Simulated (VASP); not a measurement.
The system is Mo3H.

```
CELL_PARAMETERS angstrom
3.96665 0.00000 0.00000
0.00000 3.96665 0.00000
0.00000 0.00000 3.96665
ATOMIC_POSITIONS crystal
H 0.50000 0.50000 0.50000
Mo 0.00000 0.50000 0.50000
Mo 0.50000 0.00000 0.50000
Mo 0.50000 0.50000 0.00000
```

The cell was generated, and may not be a known phase.

* Program: VASP 6.6.1
* Task: relaxation of cell and atoms
* Functional: PBE
* Potentials or basis: VASP PAW PBE potentials, release 64 (H, Mo_sv)
* Cutoff: 600 eV
* k mesh: 5 × 5 × 5
* Occupations: gaussian, width 0.2 eV
* Spin: no spin polarisation

At the start: pressure -9.0 GPa; volume 15.60 Å³/atom.

Q: How do energy, volume and symmetry change on relaxing?

A: Over 3 steps the energy falls by 25.2 meV/atom and the volume is 14.76 Å³/atom (-5.4 %); space group Pm-3m (No. 221, to 0.1 Å) before and after.

Step by step:
```tsv
step	energy change (eV)	largest force (eV/Å)	pressure (GPa)	volume (Å³)
1	0.0000	0.0000	-8.97	62.41
2	0.0828	0.0000	15.12	54.85
3	-0.1007	0.0000	-0.17	59.04
```

Final structure:
```
H Mo
1.0
     3.89398    0.00000    0.00000
     0.00000    3.89398    0.00000
     0.00000    0.00000    3.89398
H Mo
1 3
Direct
  0.50000 0.50000 0.50000
  0.00000 0.50000 0.50000
  0.50000 0.00000 0.50000
  0.50000 0.50000 0.00000
```

The PBE cell relaxation behind this (4 atoms in its input) took 23 s on one MPI rank of Intel Xeon 6975P-C (Granite Rapids). The command was `mpirun -np 1 vasp_std > vasp.out`. The host was shared with other jobs, which can slow a run.
